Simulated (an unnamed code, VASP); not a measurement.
Two plane-wave programs on CoO

```
Co O
1.0
     3.19765    0.00000    0.00000
    -1.59882    2.76924    0.00000
     0.00000    0.00000    5.22871
Co O
2 2
Direct
  0.33333 0.66667 0.50336
  0.00000 0.00000 0.00347
  0.33333 0.66667 0.87156
  0.00000 0.00000 0.37161
```

Alike in both runs: task single point; functional PBEsol; k mesh 8 × 8 × 5; occupations fermi-dirac, width 0.05 eV; collinear spin; fixed moment 8 μB.

|  | VASP | unnamed code |
| --- | --- | --- |
| version | VASP 6.6.1 | unnamed code |
| potentials or method | VASP PAW PBE potentials, release 64 (Co_sv, O) | unnamed-code PAW |
| plane-wave cutoff (eV) | 700 | 420 |
| valence electrons in the cell | 46 | 46 |

The unnamed code gave:

| Property | Result |
| --- | --- |
| pressure (GPa) | 6.5 |
| traceless stress, the component that is largest in VASP (GPa) | 2.59 |
| rms of the force components (eV/Å) | 0.081 |
| net moment per atom (μB) | 2.00 |
| size of the moment on the site where the two differ most (μB) | 2.71 |

Problem. Which values does VASP return?

Solution. Pressure (GPa): 6.0; traceless stress, the component that is largest in VASP (GPa): 2.59; rms of the force components (eV/Å): 0.083; net moment per atom (μB): 2.00; size of the moment on the site where the two differ most (μB): 2.86.

VASP's potentials were made for PBE, not for PBEsol. Site moments also hang on the region over which each program counts them. Atom by atom the forces differ by 0.001 eV/Å (rms over components).

Run times:

- unnamed code: 16 s of wall time on 2 threads of an Intel Xeon at 2.5 GHz (Skylake/Cascade Lake), started by `dft run input.yaml --threads 2 --pin off --max-ram 5632MiB --backend cpu --events-out ev --progress --plain --runs-dir out`.

Each time is that of a single run on a shared host, so it is rough. A time includes anything else that the run computed. The unnamed code was a development build. These times show the scale of the cost.
